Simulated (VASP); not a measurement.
# Si4IrPt2 (P4/mmm) in VASP: a series of runs, part 2 of 2

VASP 6.6.1.

## (3) Single point, PBE (atoms taken out)

File INCAR:

```
SYSTEM = Si4IrPt2
ALGO     = Normal         ! electronic algorithm
EDIFF    = 1E-6           ! SCF threshold, eV
ENCUT    = 500            ! plane-wave cutoff, eV
GGA      = PE             ! functional
GGA_COMPAT= .False.      
ISIF     = 2              ! what is computed and relaxed
ISMEAR   = 0              ! smearing method
LASPH    = .True.         ! aspherical terms in the spheres
LCHARG   = .False.        ! write CHGCAR
LREAL    = .False.        ! projectors in reciprocal space
LWAVE    = .False.        ! write WAVECAR
NBANDS   = 32             ! bands
NELM     = 120            ! most SCF steps
PREC     = Accurate       ! precision mode
SIGMA    = 0.2            ! smearing width, eV
```

File KPOINTS:

```
k-points
0
Gamma
  5 5 2
  0 0 0
```

File POSCAR:

```
Si4IrPt2
1.0
    3.1007433665      0.0000000000      0.0000000000
    0.0000000000      3.1007433665      0.0000000000
    0.0000000000      0.0000000000     11.0758980841
Si Ir Pt
4 1 2
Direct
    0.0000000000      0.0000000000      0.3727244171
    0.0000000000      0.0000000000      0.6272755829
    0.0000000000      0.0000000000      0.8935934066
    0.0000000000      0.0000000000      0.1064065934
    0.5000000000      0.5000000000      0.5000000000
    0.5000000000      0.5000000000      0.2080894201
    0.5000000000      0.5000000000      0.7919105799
```

Potentials or basis: VASP PAW PBE potentials, release 64 (Si, Ir, Pt).

Launch:

```
cat potpaw_PBE.64/Si/POTCAR potpaw_PBE.64/Ir/POTCAR potpaw_PBE.64/Pt/POTCAR > POTCAR
mpirun -np 1 vasp_std > vasp.out
```

OUTCAR:

```text
SYSTEM = Si4IrPt2
   EDIFF = 1E-6
   ENCUT = 500
   GGA = PE
   ISIF = 2
   ISMEAR = 0
   LASPH = .True.
   LREAL = .False.
   NELM = 120
   PREC = Accurate

 ion  position               nearest neighbor table
   1  0.000  0.000  0.373-   5 2.61   5 2.61   5 2.61   5 2.61   2 2.82   6 2.85   6 2.85   6 2.85
                             6 2.85   4 2.95
   2  0.000  0.000  0.627-   5 2.61   5 2.61   5 2.61   5 2.61   1 2.82   7 2.85   7 2.85   7 2.85
                             7 2.85   3 2.95
   3  0.000  0.000  0.894-   4 2.36   7 2.46   7 2.46   7 2.46   7 2.46   2 2.95
   4  0.000  0.000  0.106-   3 2.36   6 2.46   6 2.46   6 2.46   6 2.46   1 2.95
   5  0.500  0.500  0.500-   1 2.61   2 2.61   1 2.61   2 2.61   1 2.61   2 2.61   1 2.61   2 2.61
                             6 3.23   7 3.23
   6  0.500  0.500  0.208-   4 2.46   4 2.46   4 2.46   4 2.46   1 2.85   1 2.85   1 2.85   1 2.85
                             5 3.23
   7  0.500  0.500  0.792-   3 2.46   3 2.46   3 2.46   3 2.46   2 2.85   2 2.85   2 2.85   2 2.85
                             5 3.23

  LATTYP: Found a simple tetragonal cell.
 ALAT       =     3.1007433665
 C/A-ratio  =     3.5720137964

  Lattice vectors:

 A1 = (   3.1007433665,   0.0000000000,   0.0000000000)
[... 181 lines left out ...]

 k-point     1 :       0.0000    0.0000    0.0000
  band No.  band energies     occupation
      1      -2.9626      2.00000
      2      -1.7894      2.00000
      3      -1.6776      2.00000
      4       1.4296      2.00000
      5       2.2245      2.00000
      6       4.3730      2.00000
[... 409 lines left out ...]
     31      13.2637      0.00000
     32      14.9976      0.00000

------------------------ aborting loop because EDIFF is reached ----------------------------------------

  FORCE on cell =-STRESS in cart. coord.  units (eV):
  Direction    XX          YY          ZZ          XY          YZ          ZX
  --------------------------------------------------------------------------------------
  -------------------------------------------------------------------------------------
  Total        0.2781537      0.2781537      0.0136044      0.0000000     -0.0000000      0.0000000
  in kB        4.1848979      4.1848979      0.2046820      0.0000000     -0.0000000      0.0000000
  external PRESSURE =       2.8581593 kB  Pullay stress =       0.0000000 kB

 VOLUME and BASIS-vectors are now :
 -----------------------------------------------------------------------------
  energy-cutoff  :      500.00
  volume of cell :      106.49
      direct lattice vectors                 reciprocal lattice vectors
     3.100743367  0.000000000  0.000000000     0.322503310  0.000000000  0.000000000
     0.000000000  3.100743367  0.000000000     0.000000000  0.322503310  0.000000000
     0.000000000  0.000000000 11.075898084     0.000000000  0.000000000  0.090286132

 POSITION                                       TOTAL-FORCE (eV/Angst)
 -----------------------------------------------------------------------------------
      0.00000      0.00000      4.12826        -0.000000     -0.000000     -0.044282
      0.00000      0.00000      6.94764        -0.000000     -0.000000      0.044282
      0.00000      0.00000      9.89735        -0.000000     -0.000000      0.028946
      0.00000      0.00000      1.17855        -0.000000     -0.000000     -0.028946
      1.55037      1.55037      5.53795        -0.000000     -0.000000      0.000000
      1.55037      1.55037      2.30478         0.000000      0.000000      0.015324
      1.55037      1.55037      8.77112        -0.000000      0.000000     -0.015324
 -----------------------------------------------------------------------------------
    total drift:                                0.000000     -0.000000      0.000000

  FREE ENERGIE OF THE ION-ELECTRON SYSTEM (eV)
  ---------------------------------------------------
  free  energy   TOTEN  =       -44.3162529839 eV

  energy  without entropy=      -44.2330830188  energy(sigma->0) =      -44.27466800
```

Run time: 38 s. Hardware: 1 thread of Intel Xeon 8481C, shared host; peak memory 0.22 GiB.

What came out:

```yaml
Free_energy: -44.3163 eV
Pressure: 0.3 GPa
Largest_force: 0.044 eV/Å
Band_gap_on_the_k_mesh: zero (an odd number of electrons rules out a gap without spin polarisation)
```

Forces on the atoms (eV/Å):
```
Si   0.000  0.000 -0.044
Si   0.000  0.000  0.044
Si   0.000  0.000  0.029
Si   0.000  0.000 -0.029
Ir   0.000  0.000  0.000
Pt   0.000  0.000  0.015
Pt   0.000  0.000 -0.015
```

Stress tensor (GPa, compression positive):
```
0.42 0.00 0.00
0.00 0.42 0.00
0.00 0.00 0.02
```

Caveat: the k points lie up to 0.41 Å⁻¹ apart, too coarse for converged energies and pressures of a metal; the cell differs from its parent crystal (atoms taken out); spin-orbit coupling is left out, which moves the levels of the heavy elements; an odd number of electrons without spin polarisation forces a metal; a magnetic or distorted state may lie lower.

## (4) Single point, PBE (atoms taken out)

File INCAR:

```
SYSTEM = Si4IrPt2
PREC     = Accurate       ! precision mode
ENCUT    = 500            ! plane-wave cutoff, eV
EDIFF    = 1E-6           ! SCF threshold, eV
ISMEAR   = 0              ! smearing method
SIGMA    = 0.2            ! smearing width, eV
LREAL    = .False.        ! projectors in reciprocal space
LASPH    = .True.         ! aspherical terms in the spheres
NELM     = 120            ! most SCF steps
ALGO     = Normal         ! electronic algorithm
ISIF     = 2              ! what is computed and relaxed
LWAVE    = .False.        ! write WAVECAR
LCHARG   = .False.        ! write CHGCAR
GGA      = PE             ! functional
NBANDS   = 32             ! bands
GGA_COMPAT= .False.
```

File KPOINTS:

```
Automatic mesh
0
Gamma
  3 3 5
  0 0 0
```

File POSCAR:

```
Si4IrPt2
1.0
    5.4575480566      0.0000000000      0.0000000000
    0.0000000000      5.4575480566      0.0000000000
    0.0000000000      0.0000000000      3.5295896118
Si Ir Pt
4 1 2
Direct
    0.7323531833      0.7323531833      0.5000000000
    0.7323531833      0.2676468167      0.5000000000
    0.2676468167      0.7323531833      0.5000000000
    0.2676468167      0.2676468167      0.5000000000
    0.0000000000      0.0000000000      0.0000000000
    0.5000000000      0.0000000000      0.0000000000
    0.0000000000      0.5000000000      0.0000000000
```

Potentials or basis: VASP PAW PBE potentials, release 64 (Si, Ir, Pt).

Launch:

```
cat potpaw_PBE.64/Si/POTCAR potpaw_PBE.64/Ir/POTCAR potpaw_PBE.64/Pt/POTCAR > POTCAR
mpirun -np 1 vasp_std > vasp.out
```

OUTCAR:

```text
SYSTEM = Si4IrPt2
   PREC = Accurate
   ENCUT = 500
   EDIFF = 1E-6
   ISMEAR = 0
   LREAL = .False.
   LASPH = .True.
   NELM = 120
   ISIF = 2
   GGA = PE

 ion  position               nearest neighbor table
   1  0.732  0.732  0.500-   2 2.54   3 2.54   6 2.62   7 2.62   6 2.62   7 2.62   5 2.72   5 2.72
                             3 2.92   2 2.92
   2  0.732  0.268  0.500-   1 2.54   4 2.54   6 2.62   7 2.62   6 2.62   7 2.62   5 2.72   5 2.72
                             4 2.92   1 2.92
   3  0.268  0.732  0.500-   1 2.54   4 2.54   6 2.62   7 2.62   6 2.62   7 2.62   5 2.72   5 2.72
                             4 2.92   1 2.92
   4  0.268  0.268  0.500-   2 2.54   3 2.54   6 2.62   7 2.62   6 2.62   7 2.62   5 2.72   5 2.72
                             3 2.92   2 2.92
   5  0.000  0.000  0.000-   1 2.72   2 2.72   3 2.72   4 2.72   1 2.72   2 2.72   3 2.72   4 2.72
                             6 2.73   7 2.73   7 2.73   6 2.73
   6  0.500  0.000  0.000-   1 2.62   2 2.62   3 2.62   4 2.62   1 2.62   2 2.62   3 2.62   4 2.62
                             5 2.73   5 2.73
   7  0.000  0.500  0.000-   1 2.62   2 2.62   3 2.62   4 2.62   1 2.62   2 2.62   3 2.62   4 2.62
                             5 2.73   5 2.73

  LATTYP: Found a simple tetragonal cell.
 ALAT       =     5.4575480566
 C/A-ratio  =     0.6467354158

  Lattice vectors:

[... 183 lines left out ...]
      2       1.4602      2.00000
      3       1.7934      2.00000
      4       1.7934      2.00000
      5       2.4387      2.00000
      6       2.4640      2.00000
[... 304 lines left out ...]
     31      15.1653      0.00000
     32      15.5520      0.00000

------------------------ aborting loop because EDIFF is reached ----------------------------------------

  FORCE on cell =-STRESS in cart. coord.  units (eV):
  Direction    XX          YY          ZZ          XY          YZ          ZX
  --------------------------------------------------------------------------------------
  -------------------------------------------------------------------------------------
  Total       -0.3332237     -0.3332237     -0.2022465      0.0000000      0.0000000      0.0000000
  in kB       -5.0784019     -5.0784019     -3.0822809      0.0000000      0.0000000      0.0000000
  external PRESSURE =      -4.4130283 kB  Pullay stress =       0.0000000 kB

 VOLUME and BASIS-vectors are now :
 -----------------------------------------------------------------------------
  energy-cutoff  :      500.00
  volume of cell :      105.13
      direct lattice vectors                 reciprocal lattice vectors
     5.457548057  0.000000000  0.000000000     0.183232468  0.000000000  0.000000000
     0.000000000  5.457548057  0.000000000     0.000000000  0.183232468  0.000000000
     0.000000000  0.000000000  3.529589612     0.000000000  0.000000000  0.283319057

 POSITION                                       TOTAL-FORCE (eV/Angst)
 -----------------------------------------------------------------------------------
      3.99685      3.99685      1.76479         0.006487      0.006487      0.000000
      3.99685      1.46070      1.76479         0.006487     -0.006487      0.000000
      1.46070      3.99685      1.76479        -0.006487      0.006487     -0.000000
      1.46070      1.46070      1.76479        -0.006487     -0.006487     -0.000000
      0.00000      0.00000      0.00000         0.000000      0.000000      0.000000
      2.72877      0.00000      0.00000         0.000000      0.000000      0.000000
      0.00000      2.72877      0.00000         0.000000      0.000000      0.000000
 -----------------------------------------------------------------------------------
    total drift:                                0.000000     -0.000000     -0.000000

  FREE ENERGIE OF THE ION-ELECTRON SYSTEM (eV)
  ---------------------------------------------------
  free  energy   TOTEN  =       -44.2946899321 eV

  energy  without entropy=      -44.2474372939  energy(sigma->0) =      -44.27106361
```

OSZICAR:

```text
N       E                     dE             d eps       ncg     rms          rms(c)
DAV:   1     0.225676910673E+03    0.22568E+03   -0.19035E+04   576   0.122E+03
DAV:   2    -0.316957217207E+02   -0.25737E+03   -0.23365E+03   616   0.263E+02
DAV:   3    -0.460703147669E+02   -0.14375E+02   -0.13784E+02   760   0.593E+01
DAV:   4    -0.463990659288E+02   -0.32875E+00   -0.32800E+00   696   0.103E+01
DAV:   5    -0.464106038065E+02   -0.11538E-01   -0.11536E-01   768   0.179E+00    0.233E+01
DAV:   6    -0.447076240917E+02    0.17030E+01   -0.10602E+01   768   0.227E+01    0.113E+01
DAV:   7    -0.444037183870E+02    0.30391E+00   -0.16173E+00   736   0.107E+01    0.665E+00
DAV:   8    -0.443503970324E+02    0.53321E-01   -0.45220E-01   792   0.766E+00    0.192E+00
DAV:   9    -0.442945204580E+02    0.55877E-01   -0.14455E-01   792   0.453E+00    0.578E-01
DAV:  10    -0.442946419968E+02   -0.12154E-03   -0.12674E-02   648   0.617E-01    0.425E-01
DAV:  11    -0.442950828242E+02   -0.44083E-03   -0.23729E-03   768   0.438E-01    0.157E-01
DAV:  12    -0.442946891590E+02    0.39367E-03   -0.10833E-03   800   0.345E-01    0.483E-02
DAV:  13    -0.442946890067E+02    0.15223E-06   -0.94464E-05   664   0.496E-02    0.122E-02
DAV:  14    -0.442946899321E+02   -0.92541E-06   -0.80226E-06   768   0.244E-02
   1 F= -.44294690E+02 E0= -.44271064E+02  d E =-.472526E-01
```

stdout:

```text
POSCAR found type information on POSCAR SiIrPt
 POSCAR found :  3 types and       7 ions
 scaLAPACK will be used
 LDA part: xc-table for (Slater+PW92), standard interpolation
 POSCAR, INCAR and KPOINTS ok, starting setup
 FFT: planning ... GRIDC
 FFT: planning ... GRID_SOFT
 FFT: planning ... GRID
 WAVECAR not read
 entering main loop
```

Run time: 18 s. Hardware: 1 thread of Intel Xeon 8481C, shared host; peak memory 0.21 GiB.

What came out:

```
Free energy            : -44.2947 eV
Pressure               : -0.4 GPa
Largest force          : 0.009 eV/Å
Band gap on the k mesh : zero (an odd number of electrons rules out a gap without spin polarisation)
```

Forces in eV/Å, atoms in the order of the input:
```
Si   0.006  0.006  0.000
Si   0.006 -0.006  0.000
Si  -0.006  0.006  0.000
Si  -0.006 -0.006  0.000
Ir   0.000  0.000  0.000
Pt   0.000  0.000  0.000
Pt   0.000  0.000  0.000
```

Levels at points of the mesh, in eV from the Fermi level:
```tsv
k point	band 19	band 20	band 21	band 22	band 23	band 24	band 25	band 26
(0.00, 0.00, 0.00)	-2.01	-1.82	-1.78	-1.76	0.68	0.79	3.23	3.57
```

Caveat: the k points lie up to 0.38 Å⁻¹ apart, too coarse for converged energies and pressures of a metal; the cell differs from its parent crystal (atoms taken out); spin-orbit coupling is left out, which moves the levels of the heavy elements; an odd number of electrons without spin polarisation forces a metal; a magnetic or distorted state may lie lower.

## (5) The runs side by side

```tsv
cell	k mesh	gap on the mesh (eV)	pressure (GPa)	largest force (eV/Å)
a = 5.777, b = 5.777, c = 3.315 Å, 7 atoms, atomic positions A	3 × 3 × 5	none	0.1	0.01
a = 3.101, b = 3.101, c = 11.076 Å, 7 atoms, atomic positions B	5 × 5 × 2	none	0.3	0.04
a = 5.458, b = 5.458, c = 3.530 Å, 7 atoms, atomic positions C	3 × 3 × 5	none	-0.4	0.01
```

Alike in all rows: task single point; level PBE; potentials or basis VASP PAW PBE potentials, release 64 (Si, Ir, Pt); no spin polarisation; cutoff (eV) 500; smearing gaussian 0.2 eV.

Caveats: all runs use coarse meshes; spin-orbit coupling is left out, which moves the levels of the heavy elements; an odd number of electrons without spin polarisation forces a metal; a magnetic or distorted state may lie lower.

Total energies depend on the potentials used, so only differences within one code and one set of settings carry meaning.
